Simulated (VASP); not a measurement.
# Al16HCl in VASP: a series of runs

The runs below take Al16HCl through single point, with LDA.

Program: VASP 6.6.1. These are calculated values, not measurements. Logs are shortened: lines on timing, memory, paths and dates and some standing lists are left out, and cuts for length are marked.

### Step 1. The cell of the first run

The cell holds a slab with vacuum, 18 atoms: a = 8.100 Å, b = 5.728 Å, c = 18.296 Å, α = 90.00°, β = 90.00°, γ = 90.00°.

### Step 2. Single point, LDA

INCAR reads:

```
ALGO = Normal
EDIFF = 1E-6
ENCUT = 400
GGA = CA
GGA_COMPAT = False
ISIF = 2
ISMEAR = -1
LASPH = True
LCHARG = False
LREAL = False
LWAVE = False
NBANDS = 43
NELM = 120
NELMDL = -8
PREC = Accurate
SIGMA = 0.1
```

KPOINTS reads:

```
k-points
0
Gamma
  2 3 1
```

POSCAR reads:

```
Al16HCl
1.0
    8.1000000000      0.0000000000      0.0000000000
    0.0000000000      5.7275650000      0.0000000000
    0.0000000000      0.0000000000     18.2956740000
Al Cl H
16 1 1
Direct
    0.2500000000      0.2500015277      0.0546577295
    0.7500000000      0.2500015277      0.0546577295
    0.2500000000      0.7500045831      0.0546577295
    0.7500000000      0.7500045831      0.0546577295
   -0.0003209877     -0.0000872971      0.1193615496
    0.5003456790      0.0000872971      0.1193779469
   -0.0002592593      0.5000728931      0.1196949618
    0.5003209877      0.4999506771      0.1195801805
    0.2501604938      0.2499316900      0.2004408255
    0.7498888889      0.2505078511      0.2007469088
    0.2501358025      0.7500918802      0.2004298940
    0.7499135802      0.7494982597      0.2007414430
    0.0003333333     -0.0001571348      0.2645106160
    0.4997160494      0.0001571348      0.2646089999
    0.0009876543      0.5000728931      0.2649096174
    0.4989382716      0.5000205148      0.2650954537
    0.3179876543      0.4904702085      0.4425144436
    0.1875679012      0.6191811005      0.4434709538
```

Potentials or basis: VASP PAW LDA potentials, release 64 (Al, Cl, H).

Run with:

```
cat potpaw_LDA.64/Al/POTCAR potpaw_LDA.64/Cl/POTCAR potpaw_LDA.64/H/POTCAR > POTCAR
mpirun -np 1 vasp_std > vasp.out
```

OUTCAR:

```text
EDIFF = 1E-6
   ENCUT = 400
   GGA = CA
   ISIF = 2
   ISMEAR = -1
   LASPH = True
   LREAL = False
   NELM = 120
   NELMDL = -8
   PREC = Accurate

 ion  position               nearest neighbor table
   1  0.250  0.250  0.055-   9 2.67   6 2.75   5 2.75   8 2.75   7 2.75   3 2.86   3 2.86
   2  0.750  0.250  0.055-  10 2.67   6 2.75   5 2.75   8 2.75   7 2.75   4 2.86   4 2.86
   3  0.250  0.750  0.055-  11 2.67   5 2.75   6 2.75   8 2.75   7 2.75   1 2.86   1 2.86
   4  0.750  0.750  0.055-  12 2.67   5 2.75   6 2.75   8 2.75   7 2.75   2 2.86   2 2.86
   5  1.000  1.000  0.119-  13 2.66   4 2.75   2 2.75   3 2.75   1 2.75   7 2.86   7 2.86  11 2.89
                            12 2.89   9 2.89  10 2.89
   6  0.500  0.000  0.119-  14 2.66   2 2.75   4 2.75   1 2.75   3 2.75   8 2.86   8 2.86   9 2.89
                            11 2.89  10 2.89  12 2.89
   7  1.000  0.500  0.120-  15 2.66   4 2.75   2 2.75   3 2.75   1 2.75   5 2.86   5 2.86  12 2.89
                            10 2.89  11 2.89   9 2.89
   8  0.500  0.500  0.120-  16 2.66   2 2.75   4 2.75   1 2.75   3 2.75   6 2.86   6 2.86  10 2.89
                            12 2.89   9 2.89  11 2.89
   9  0.250  0.250  0.200-   1 2.67  14 2.74  16 2.74  15 2.74  13 2.74  11 2.86  11 2.86   8 2.89
                             7 2.89   6 2.89   5 2.89
  10  0.750  0.251  0.201-   2 2.67  14 2.74  13 2.75  15 2.75  16 2.75  12 2.86  12 2.87   8 2.89
                             7 2.89   6 2.89   5 2.89
  11  0.250  0.750  0.200-   3 2.67  16 2.74  13 2.74  15 2.74  14 2.74   9 2.86   9 2.86   7 2.89
                             8 2.89   6 2.89   5 2.89
  12  0.750  0.749  0.201-   4 2.67  13 2.74  14 2.74  15 2.75  16 2.75  10 2.86  10 2.87   7 2.89
                             8 2.89   6 2.89   5 2.89
  13  0.000  1.000  0.265-   5 2.66  11 2.74   9 2.74  12 2.74  10 2.75  15 2.86  15 2.87
  14  0.500  0.000  0.265-   6 2.66   9 2.74  11 2.74  10 2.74  12 2.74  16 2.86  16 2.86
  15  0.001  0.500  0.265-   7 2.66  11 2.74   9 2.74  12 2.75  10 2.75  13 2.86  13 2.87
  16  0.499  0.500  0.265-   8 2.66   9 2.74  11 2.74  10 2.75  12 2.75  14 2.86  14 2.86
  17  0.318  0.490  0.443-  18 1.29
  18  0.188  0.619  0.443-  17 1.29

  LATTYP: Found a simple orthorhombic cell.
 ALAT       =     5.7275650000
 B/A-ratio  =     1.4142135445
 C/A-ratio  =     3.1943197502

  Lattice vectors:

 A1 = (   0.0000000000,  -5.7275650000,   0.0000000000)
 A2 = (   8.1000000000,   0.0000000000,   0.0000000000)
 A3 = (   0.0000000000,   0.0000000000,  18.2956740000)

Analysis of symmetry for initial positions (statically):
=====================================================================
 Subroutine PRICEL returns:
 Original cell was already a primitive cell.

 Routine SETGRP: Setting up the symmetry group for a
 simple orthorhombic supercell.

 Subroutine GETGRP returns: Found  1 space group operations
 (whereof  1 operations were pure point group operations)
 out of a pool of  8 trial point group operations.

The static configuration has the point symmetry C_1 .

Analysis of symmetry for dynamics (positions and initial velocities):
=====================================================================
 Subroutine PRICEL returns:
 Original cell was already a primitive cell.

 Routine SETGRP: Setting up the symmetry group for a
 simple orthorhombic supercell.

 Subroutine GETGRP returns: Found  1 space group operations
 (whereof  1 operations were pure point group operations)
 out of a pool of  8 trial point group operations.

The dynamic configuration has the point symmetry C_1 .

 Subroutine INISYM returns: Found  1 space group operations
 (whereof  1 operations are pure point group operations),
 and found     1 'primitive' translations

----------------------------------------------------------------------------------------

                                     Primitive cell

  volume of cell :     848.7963

  direct lattice vectors                    reciprocal lattice vectors
     8.100000000  0.000000000  0.000000000     0.123456790  0.000000000  0.000000000
     0.000000000  5.727565000  0.000000000     0.000000000  0.174594265  0.000000000
     0.000000000  0.000000000 18.295674000     0.000000000  0.000000000  0.054657729

  length of vectors
     8.100000000  5.727565000 18.295674000     0.123456790  0.174594265  0.054657729

  position of ions in fractional coordinates (direct lattice)
     0.250000000  0.250001528  0.054657730
     0.750000000  0.250001528  0.054657730
     0.250000000  0.750004583  0.054657730
     0.750000000  0.750004583  0.054657730
     0.999679012  0.999912703  0.119361550
     0.500345679  0.000087297  0.119377947
[... 10 lines left out ...]
     0.317987654  0.490470208  0.442514444
     0.187567901  0.619181101  0.443470954

  ion indices of the primitive-cell ions
   primitive index   ion index
                 1           1
                 2           2
                 3           3
                 4           4
                 5           5
                 6           6
[... 10 lines left out ...]
                17          17
                18          18

----------------------------------------------------------------------------------------

 KPOINTS: k-points

Automatic generation of k-mesh.
 Grid dimensions read from file:
 generate k-points for:    2    3    1

 Generating k-lattice:

  Cartesian coordinates                     Fractional coordinates (reciprocal lattice)
     0.061728395  0.000000000  0.000000000     0.500000000  0.000000000  0.000000000
     0.000000000  0.058198088  0.000000000     0.000000000  0.333333333  0.000000000
     0.000000000  0.000000000  0.054657729     0.000000000  0.000000000  1.000000000

  Length of vectors
     0.061728395  0.058198088  0.054657729

  Shift w.r.t. Gamma in fractional coordinates (k-lattice)
     0.000000000  0.000000000  0.000000000

 Subroutine IBZKPT returns following result:
 ===========================================

 Found      4 irreducible k-points:

 Following reciprocal coordinates:
            Coordinates               Weight
  0.000000  0.000000  0.000000      1.000000
  0.500000  0.000000  0.000000      1.000000
  0.000000  0.333333  0.000000      2.000000
  0.500000  0.333333  0.000000      2.000000
   k-points           NKPTS =      4   k-points in BZ     NKDIM =      4   number of bands    NBANDS=     43
   number of dos      NEDOS =    301   number of ions     NIONS =     18
   total plane-waves  NPLWV = 259200
   dimension x,y,z NGX =    54 NGY =   40 NGZ =  120
   dimension x,y,z NGXF=   108 NGYF=   80 NGZF=  240
   ions per type =              16   1   1
   NGX,Y,Z   is equivalent  to a cutoff of  11.08, 11.61, 10.90 a.u.
   NGXF,Y,Z  is equivalent  to a cutoff of  22.17, 23.22, 21.81 a.u.
 SYSTEM =  unknown system
   PREC   = accura    normal or accurate (medium, high low for compatibility)
   ISTART =      0    job   : 0-new  1-cont  2-samecut
   ICHARG =      2    charge: 1-file 2-atom 10-const
   ISPIN  =      1    spin polarized calculation?
   LNONCOLLINEAR =      F non collinear calculations
   LSORBIT =      F    spin-orbit coupling
   LASPH  =      T    aspherical Exc in radial PAW
   ENCUT  =  400.0 eV  29.40 Ry    5.42 a.u.  13.21  9.34 29.84*2*pi/ulx,y,z
   NELM   =    120;   NELMIN=  2; NELMDL= -8     # of ELM steps
   EDIFF  = 0.1E-05   stopping-criterion for ELM
   LREAL  =      F    real-space projection
   EDIFFG = 0.1E-04   stopping-criterion for IOM
   NSW    =      0    number of steps for IOM
   IBRION =     -1    ionic relax: 0-MD 1-quasi-New 2-CG
   NFREE  =      0    steps in history (QN), initial steepest desc. (CG)
   ISIF   =      2    stress and relaxation
   ISYM   =      2    0-nonsym 1-usesym 2-fastsym
   POTIM  = 0.5000    time-step for ionic-motion
   TEBEG  =    0.0;   TEEND  =   0.0 temperature during run
   PSTRESS=    0.0 pullay stress
   NELECT =      56.0000    total number of electrons
   NUPDOWN=      -1.0000    fix difference up-down
   EMIN   =  10.00;   EMAX   =-10.00  energy-range for DOS
   EFERMI =   0.00;   METHOD = LEGACY
   ISMEAR =    -1;   SIGMA  =   0.10  broadening in eV -4-tet -1-fermi 0-gaus
   EFERMI_NEDOS =   21; number of points for ismear=-14 and -15
   IALGO  =     38    algorithm
   IMIX   =      4    mixing-type and parameters
     AMIX     =   0.40;   BMIX     =  1.00
     AMIX_MAG =   1.60;   BMIX_MAG =  1.00
  volume/ion in A,a.u.               =      47.16       318.22
  Fermi-wavevector in a.u.,A,eV,Ry     =   0.661510  1.250072  5.953846  0.437595
  Thomas-Fermi vector in A             =   1.734291
   LORBIT       =      0    0 simple, 1 ext, 2 COOP (PROOUT), +10 PAW based schemes
   GGA     = CA    functional components
   LHFCALC =     F    Hartree Fock is set to
   AEXX    =    0.0000 exact exchange contribution
   IVDW    =     0    specifies the selected vdW correction
   LEPSILON=     F    determine dielectric tensor
   LRPA    =     F    only Hartree local field effects (RPA)
 non-spin polarized calculation
  energy-cutoff  :      400.00
  volume of cell :      848.80
 maximum number of plane-waves:     15450
 NGX is ok and might be reduce to    54

 number of electron      55.9999999 magnetization

 Free energy of the ion-electron system (eV)
  ---------------------------------------------------
  ext. energy  EPLUGINS =         0.00000000
  ---------------------------------------------------
  free energy    TOTEN  =       -67.15979860 eV

  energy without entropy =      -66.90759782  energy(sigma->0) =      -67.03369821

 E-fermi :  -0.3844     XC(G=0):  -4.6851

 val. band max:       -0.3976042841   @ k =   0.0000   0.3333   0.0000
 cond. band min:      -0.3176074209   @ k =   0.0000   0.3333   0.0000
 fundamental gap:      0.0799968633
 Fermi energy:        -0.3843831022

 k-point     1 :       0.0000    0.0000    0.0000
  band No.  band energies     occupation
      1     -17.3573      2.00000
      2     -10.7018      2.00000
      3      -8.5170      2.00000
      4      -8.5033      2.00000
      5      -8.1059      2.00000
      6      -7.9381      2.00000
[... 32 lines left out ...]
     39       2.0288      0.00000
[... 128 lines left out ...]
     39       2.4314      0.00000
     40       2.7417      0.00000
 [bands above 40 left out]

------------------------ aborting loop because EDIFF is reached ----------------------------------------

  FORCE on cell =-STRESS in cart. coord.  units (eV):
  Direction    XX          YY          ZZ          XY          YZ          ZX
  --------------------------------------------------------------------------------------
  -------------------------------------------------------------------------------------
  Total        4.0252684    -19.6406135      1.7214655     -0.1156794     -0.0091590     -0.0438777
  in kB        7.5980468    -37.0733791      3.2494170     -0.2183550     -0.0172884     -0.0828229
  external PRESSURE =      -8.7419718 kB  Pullay stress =       0.0000000 kB

 VOLUME and BASIS-vectors are now :
 -----------------------------------------------------------------------------
  energy-cutoff  :      400.00
  volume of cell :      848.80
      direct lattice vectors                 reciprocal lattice vectors
     8.100000000  0.000000000  0.000000000     0.123456790  0.000000000  0.000000000
     0.000000000  5.727565000  0.000000000     0.000000000  0.174594265  0.000000000
     0.000000000  0.000000000 18.295674000     0.000000000  0.000000000  0.054657729

 POSITION                                       TOTAL-FORCE (eV/Angst)
 -----------------------------------------------------------------------------------
      2.02500      1.43190      1.00000        -0.005105      0.013555     -0.116634
      6.07500      1.43190      1.00000         0.006828     -0.003472     -0.123769
      2.02500      4.29570      1.00000         0.001183     -0.013590     -0.118102
      6.07500      4.29570      1.00000         0.000999      0.003817     -0.126168
      8.09740      5.72707      2.18380        -0.000864     -0.001818     -0.004492
      4.05280      0.00050      2.18410         0.000477     -0.000148      0.003482
[... 10 lines left out ...]
      2.57570      2.80920      8.09610         0.150560     -0.123856     -0.038049
      1.51930      3.54640      8.11360        -0.155716      0.121403     -0.058453
 -----------------------------------------------------------------------------------
    total drift:                               -0.000467      0.000418     -0.000146

  FREE ENERGIE OF THE ION-ELECTRON SYSTEM (eV)
  ---------------------------------------------------
  free  energy   TOTEN  =       -67.1597986025 eV

  energy  without entropy=      -66.9075978243  energy(sigma->0) =      -67.03369821
```

Wall time 4.1 min (1 thread of Intel Xeon 8481C, shared host); peak memory 0.45 GiB.

Results:

```yaml
Free_energy: -67.1598 eV
Largest_force: 0.206 eV/Å
Band_gap_on_the_k_mesh: 0.08 eV
```

Forces in eV/Å, atoms in the order of the input:
```
Al  -0.005  0.014 -0.117
Al   0.007 -0.003 -0.124
Al   0.001 -0.014 -0.118
Al   0.001  0.004 -0.126
Al  -0.001 -0.002 -0.004
Al   0.000  0.000  0.003
Al   0.006  0.001 -0.011
Al  -0.001  0.001 -0.021
Al   0.002 -0.002 -0.035
Al  -0.002 -0.004 -0.038
Al   0.002  0.001 -0.037
Al  -0.002  0.004 -0.041
Al   0.001 -0.009  0.200
Al   0.009  0.005  0.192
Al  -0.011  0.006  0.192
Al  -0.002  0.000  0.182
Cl   0.151 -0.124 -0.038
H   -0.156  0.121 -0.058
```

Levels at points of the mesh, in eV from the valence-band top:
```csv
k point,band 26,band 27,band 28,band 29,band 30,band 31
"(0.00, 0.00, 0.00)",-0.72,-0.71,-0.68,0.15,0.27,0.28
"(0.50, 0.00, 0.00)",-1.05,-0.65,-0.58,0.64,0.65,0.65
```

Caveat: there is no dipole correction, which matters where the two faces differ.

### Step 3. Single point, LDA

INCAR reads:

```
  ALGO = Normal
  EDIFF = 1E-6
  ENCUT = 400
  GGA = CA
  GGA_COMPAT = F
  ISIF = 2
  ISMEAR = -1
  LASPH = T
  LCHARG = F
  LREAL = F
  LWAVE = F
  NBANDS = 43
  NELM = 120
  NELMDL = -8
  PREC = Accurate
  SIGMA = 0.1
```

KPOINTS is that of step 2.

POSCAR reads:

```
Al16HCl
1.0
    8.1000000000      0.0000000000      0.0000000000
    0.0000000000      5.7275650000      0.0000000000
    0.0000000000      0.0000000000     18.2956740000
Al Cl H
16 1 1
Direct
    0.2500000000      0.2500015277      0.0546577295
    0.7500000000      0.2500015277      0.0546577295
    0.2500000000      0.7500045831      0.0546577295
    0.7500000000      0.7500045831      0.0546577295
    0.0047037037     -0.0010301062      0.1103484900
    0.4969259259      0.0000000000      0.1097800496
    0.0008518519      0.4988681927      0.1141690653
    0.4985679012      0.5000903525      0.1072493968
    0.2494938272      0.2463175887      0.1985168734
    0.7529259259      0.2482730445      0.2023757091
    0.2512098765      0.7485205318      0.1994569864
    0.7515061728      0.7514537155      0.2026052716
    0.0018765432     -0.0000349189      0.2506822105
    0.5008641975     -0.0020252935      0.2492665753
   -0.0011481481      0.5002300279      0.2579680858
    0.5180493827      0.4946430115      0.2378485756
    0.4010493827      0.5082613641      0.3397852410
   -0.1957283951      0.4184849932      0.3134402154
```

Potentials or basis: VASP PAW LDA potentials, release 64 (Al, Cl, H).

Run with:

```
cat potpaw_LDA.64/Al/POTCAR potpaw_LDA.64/Cl/POTCAR potpaw_LDA.64/H/POTCAR > POTCAR
mpirun -np 1 vasp_std > vasp.out
```

Wall time 3.5 min (1 thread of Intel Xeon 8481C, shared host); peak memory 0.46 GiB.

The run converged. Its results:

- Free energy: -66.7976 eV
- Largest force: 1.656 eV/Å
- Band gap on the k mesh: zero (bands 28 and 29 overlap by 0.38 eV)

Forces in eV/Å, atoms in the order of the input:
```
Al  -0.183  0.042 -0.549
Al  -0.015  0.059 -0.262
Al  -0.152 -0.040 -0.497
Al   0.049 -0.035 -0.220
Al  -0.255 -0.090 -0.229
Al   0.213 -0.002 -0.493
Al  -0.247  0.015  0.001
Al   0.018  0.019 -1.109
Al  -0.113  0.103 -0.136
Al   0.567 -0.263 -0.445
Al  -0.085 -0.056 -0.250
Al   0.562  0.385 -0.766
Al   0.140 -0.231  0.726
Al  -0.101  0.044  0.604
Al  -0.615 -0.143  1.079
Al  -0.642 -0.005  1.523
Cl  -0.193  0.025  1.644
H    1.052  0.172 -0.620
```

Levels at points of the mesh, in eV from the Fermi level:
| k point | band 25 | band 26 | band 27 | band 28 | band 29 | band 30 | band 31 | band 32 |
| --- | --- | --- | --- | --- | --- | --- | --- | --- |
| (0.00, 0.00, 0.00) | -1.07 | -0.95 | -0.84 | -0.29 | -0.15 | 0.02 | 0.55 | 1.36 |
| (0.50, 0.00, 0.00) | -1.23 | -1.20 | -0.96 | -0.11 | 0.04 | 0.65 | 0.86 | 0.98 |

Caveat: the k points lie up to 0.39 Å⁻¹ apart; there is no dipole correction, which matters where the two faces differ.

### Step 4. Single point, LDA

INCAR reads:

```
PREC = Accurate
ENCUT = 400
EDIFF = 1E-6
ISMEAR = -1
SIGMA = 0.1
LREAL = False
LASPH = True
NELM = 120
ALGO = Normal
ISIF = 2
LWAVE = False
LCHARG = False
NBANDS = 43
GGA_COMPAT = False
NELMDL = -8
```

KPOINTS reads:

```
regular mesh
0
Gamma
  2 3 1
```

POSCAR reads:

```
Al16HCl
1.0
    8.1000000000      0.0000000000      0.0000000000
    0.0000000000      5.7275650000      0.0000000000
    0.0000000000      0.0000000000     18.2956740000
Al Cl H
16 1 1
Direct
    0.2500000000      0.2500015277      0.0546577295
    0.7500000000      0.2500015277      0.0546577295
    0.2500000000      0.7500045831      0.0546577295
    0.7500000000      0.7500045831      0.0546577295
    0.0081975309      0.0042950189      0.1177600781
    0.4984814815      0.0049410177      0.1097144604
    0.0054320988      0.4945382549      0.1255488046
    0.4992222222      0.4994268943      0.0939293081
    0.2559135802      0.2375180378      0.1935375543
    0.7609753086      0.2589058352      0.2074807411
    0.2451851852      0.7470713995      0.1967896892
    0.7485185185      0.7091320657      0.2038296047
    0.0545308642      0.0189783966      0.2913639585
    0.5129382716     -0.0052378279      0.2517207073
    0.0289629630      0.4733948895      0.2820065552
    0.4978148148      0.4875195655      0.2644778214
    0.4589135802      0.5515607418      0.3876435490
    0.0797530864      0.5739786454      0.3578332233
```

Run with:

```
cat potpaw_LDA.64/Al/POTCAR potpaw_LDA.64/Cl/POTCAR potpaw_LDA.64/H/POTCAR > POTCAR
mpirun -np 1 vasp_std > vasp.out
```

Run time: 2.8 min. Hardware: 1 thread of Intel Xeon 8481C, shared host; peak memory 0.46 GiB.

The run converged. Its results:

| Property | Result |
| --- | --- |
| Free energy | -67.2125 eV |
| Largest force | 1.464 eV/Å |
| Band gap on the k mesh | zero (bands 28 and 29 overlap by 0.20 eV) |

Forces in eV/Å, atoms in the order of the input:
```
Al  -0.490 -0.039 -0.667
Al   0.618 -0.046  0.395
Al  -0.464  0.124 -0.306
Al   0.569  0.069  0.331
Al  -0.504 -0.114  0.382
Al   0.141 -0.211 -0.224
Al  -0.298  0.137 -0.049
Al   0.026  0.143  0.886
Al   0.129  0.307  0.558
Al   0.542 -0.797 -0.191
Al   0.190  0.006  0.307
Al   0.609  0.882 -0.193
Al  -0.336 -0.667 -0.773
Al  -0.229 -0.150  0.367
Al  -0.228  0.111 -1.203
Al  -0.512  0.216  1.201
Cl   0.218 -0.217 -1.432
H    0.021  0.245  0.610
```

Levels at points of the mesh, in eV from the Fermi level:
```tsv
k point	band 24	band 25	band 26	band 27	band 28	band 29	band 30	band 31	band 32	band 33
(0.00, 0.00, 0.00)	-1.64	-1.22	-0.72	-0.71	-0.55	-0.18	0.20	0.24	0.96	1.43
(0.50, 0.00, 0.00)	-1.11	-0.97	-0.90	-0.78	-0.56	0.02	0.17	0.84	0.93	1.30
```

Caveat: the k points lie up to 0.39 Å⁻¹ apart; there is no dipole correction, which matters where the two faces differ.

### Step 5. Summary

| cell | gap on the mesh (eV) | largest force (eV/Å) |
| --- | --- | --- |
| as given, atomic positions A | 0.08 | 0.21 |
| as given, atomic positions B | none | 1.66 |
| as given, atomic positions C | none | 1.46 |

Alike in all rows: task single point; level LDA; potentials or basis VASP PAW LDA potentials, release 64 (Al, Cl, H); no spin polarisation; k mesh 2 × 3 × 1; cutoff (eV) 400; smearing fermi-dirac 0.1 eV.

Caveats: some runs use coarse meshes; there is no dipole correction, which matters where the two faces differ.

Absolute energies hang on the potentials; compare differences alone.

The gap in the log of VASP goes by the Fermi energy; the results here count the filled bands.